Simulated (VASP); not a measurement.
Runs of VASP 6.6.1 on HfO2. The structure is that of space group P4_2/nmc (No. 137), or close to it. The cells are those of the table. 

```tsv
cell	gap on the mesh (eV)	pressure (GPa)	largest force (eV/Å)
a = 3.678, b = 3.678, c = 4.921 Å, 6 atoms	4.15	-5.2	0.15
a = 3.776, b = 3.776, c = 4.668 Å, 6 atoms	2.84	(b)	0.22
a = 3.626, b = 3.626, c = 5.063 Å, 6 atoms	4.76	-4.5	0.06
a = 3.366, b = 3.366, c = 5.875 Å, 6 atoms	4.37	1.3	1.38
a = 3.465, b = 3.465, c = 5.544 Å, 6 atoms	(a)	(c)	0.59
```

Alike in all rows: task single point; level r2SCAN; potentials or basis VASP PAW PBE potentials, release 64 (Hf_pv, O); no spin polarisation; k mesh 8 × 8 × 6; cutoff (eV) 520; smearing gaussian 0.05 eV.

Task: Estimate the missing entries.

Result: (a) 4.96; (b) -5.8; (c) -1.1.

Caveats: the PAW data sets were made with another functional, which shifts forces and pressure a little; spin-orbit coupling is left out, which moves the levels of the heavy elements; the stress differs along the axes, from -16 to 17 GPa (at least some runs); the stress differs along the axes, from -28 to 39 GPa (at least some runs); the stress differs along the axes, from -10 to 6 GPa (at least some runs); the stress differs along the axes, from -39 to 21 GPa (at least some runs); the stress differs along the axes, from -23 to 10 GPa (at least some runs).

A k mesh can miss the band edges, and the runs leave out spin-orbit coupling on Hf.

Cost: 5 timed runs behind this (r2SCAN single point; inputs of 6 atoms) took 2.8 to 4.4 min of wall time each (median 2.9 min), on one MPI rank of Intel Xeon 6975P-C (Granite Rapids). Launch command: `mpirun -np 1 vasp_std > vasp.out`. The hosts were shared with other jobs.
